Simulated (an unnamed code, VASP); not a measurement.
# Ag: VASP beside the unnamed code

Contents of POSCAR:

```
Ag
1.0
    0.0000000000      2.0737465000      1.9818070000
    2.0737465000      0.0000000000      1.9818070000
    2.0737465000      2.0737465000      0.0000000000
Ag
1
Direct
    0.0000000000      0.0000000000      0.0000000000
```

File INCAR.step1:

```
ALGO = Normal
EDIFF = 1E-4
ENCUT = 520
GGA = PE
ISMEAR = 0
LASPH = True
LCHARG = False
LREAL = False
LWAVE = True
NBANDS = 12
NELM = 60
PREC = Accurate
SIGMA = 0.15
```

The input INCAR.step2:

```
ALGO = Normal
EDIFF = 1E-7
ENCUT = 520
ISIF = 2
ISMEAR = 0
ISTART = 1
LASPH = True
LCHARG = True
LELF = True
LMIXTAU = True
LREAL = False
LVHAR = True
LWAVE = False
METAGGA = R2SCAN
NBANDS = 12
NELM = 60
PREC = Accurate
SIGMA = 0.15
```

File KPOINTS:

```
k-points
0
Gamma
  20 20 20
```

Input for the unnamed code:

```yaml
crystal:
  lattice:
    - [0.0, 2.0737465, 1.981807]
    - [2.0737465, 0.0, 1.981807]
    - [2.0737465, 2.0737465, 0.0]
  atoms:
    - { symbol: Ag, position: [0.0, 0.0, 0.0] }
basis:
  ecutwfc: 500
kpoints:
  mp_grid: { grid: [20, 20, 20] }
hamiltonian:
  xc: r2scan
scf:
  occupations: { method: gaussian, width: 0.15 }
output:
  forces: true
  stress: true
  eigenvalues: true
```

Change from the starting cell: strain +0.015 along x and y, -0.030 along z, atoms carried along.

Alike in both runs: task single point; functional r2SCAN; k mesh 20 × 20 × 20; occupations gaussian, width 0.15 eV; no spin polarisation.

|  | VASP | unnamed code |
| --- | --- | --- |
| version | VASP 6.6.1 | unnamed code |
| potentials or method | VASP PAW PBE potentials, release 64 (Ag) | scalar-relativistic, plane waves, PAW |
| plane-wave cutoff (eV) | 520 | 500 |
| valence electrons in the cell | 11 | 19 |

The unnamed code gave:

```
gap on the k mesh at the Fermi level (eV)                     : none
pressure (GPa)                                                : 1.5
traceless stress, the component that is largest in VASP (GPa) : 1.04
```

Estimate VASP's values.

gap on the k mesh at the Fermi level (eV): none; pressure (GPa): 1.7; traceless stress, the component that is largest in VASP (GPa): 1.06.

VASP's potentials were made for PBE, not for r2SCAN. A gap of «none» marks a metal or a gap that the smearing closes. VASP's potentials hold 11 valence electrons a cell and the unnamed code's 19, so a difference there can come from the potentials and not from the codes.

How long it took:

- unnamed code: 12 s of wall time on 1 thread of an Intel Xeon Platinum 8488C (Sapphire Rapids), started by `dft run input.yaml --threads 1 --pin off --max-ram 2560MiB --backend cpu --events-out ev --progress --plain --runs-dir out`.

Each run was timed once on a host shared with other jobs, which can slow it. A time includes anything else that the run computed. The unnamed code was a development build.
